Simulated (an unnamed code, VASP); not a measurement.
# CaF2 in VASP and in the unnamed code

File INCAR:

```
PREC = Accurate
ENCUT = 600
EDIFF = 1E-6
ISMEAR = -1
SIGMA = 0.02
LREAL = False
LASPH = True
NELM = 120
ALGO = Normal
ISIF = 2
LWAVE = False
LCHARG = False
GGA = PS
NBANDS = 19
GGA_COMPAT = False
```

KPOINTS

```
Automatic mesh
0
Gamma
  8 8 8
```

The input POSCAR:

```
CaF2
1.0
    0.0000000000      2.7493382755      2.7493382755
    2.7493382755      0.0000000000      2.7493382755
    2.7493382755      2.7493382755      0.0000000000
Ca F
1 2
Direct
    0.0000000000      0.0000000000      0.0000000000
    0.2500000000      0.2500000000      0.2500000000
    0.7500000000      0.7500000000      0.7500000000
```

Input for the unnamed code:

```yaml
crystal:
  lattice:
    - [0.0, 2.7493382755, 2.7493382755]
    - [2.7493382755, 0.0, 2.7493382755]
    - [2.7493382755, 2.7493382755, 0.0]
  atoms:
    - { symbol: Ca, position: [0.0, 0.0, 0.0] }
    - { symbol: F, position: [0.25, 0.25, 0.25] }
    - { symbol: F, position: [0.75, 0.75, 0.75] }
kpoints:
  mp_grid: { grid: [8, 8, 8] }
  band_path:
    path:
      - [0.0, 0.0, 0.0]
      - [0.5, 0.0, 0.5]
      - [0.625, 0.25, 0.625]
      - [0.375, 0.375, 0.75]
      - [0.0, 0.0, 0.0]
      - [0.5, 0.5, 0.5]
      - [0.5, 0.25, 0.75]
      - [0.5, 0.0, 0.5]
    npoints: 5
scf:
  occupations: { method: fermi_dirac, width: 0.02 }
hamiltonian:
  xc: pbesol
  pseudopotentials: { kind: all_electron, lapw: { basis_error: 0.001 } }
output:
  forces: true
  stress: true
  eigenvalues: true
```

Change from the starting cell: volume scaled by 1.02.

Alike in both runs: task single point; functional PBEsol; k mesh 8 × 8 × 8; occupations fermi-dirac, width 0.02 eV; no spin polarisation.

|  | VASP | unnamed code |
| --- | --- | --- |
| version | VASP 6.6.1 | unnamed code |
| potentials or method | VASP PAW PBE potentials, release 64 (Ca_sv, F), cutoff 600 eV | all-electron LAPW, scalar-relativistic |

```csv
,VASP,unnamed code,unnamed code less VASP
gap on the k mesh at the Fermi level (eV),6.98,6.99,+0.011
pressure (GPa),-3.2,-3.4,-0.18
```

VASP's potentials were made for PBE, not for PBEsol. The unnamed code ran all-electron here, and VASP with PAW potentials.

Run times:

- unnamed code: 9.9 s of wall time on 1 thread of an Arm Neoverse V1, started by `dft run input.yaml --threads 1 --pin off --max-ram 6144MiB --backend cpu --events-out ev --progress --plain --runs-dir out`.

Each time is that of a single run on a host shared with other jobs, which can slow it. A run may also have computed things that aren't shown. The unnamed code was a development build. These times show the scale of the cost.
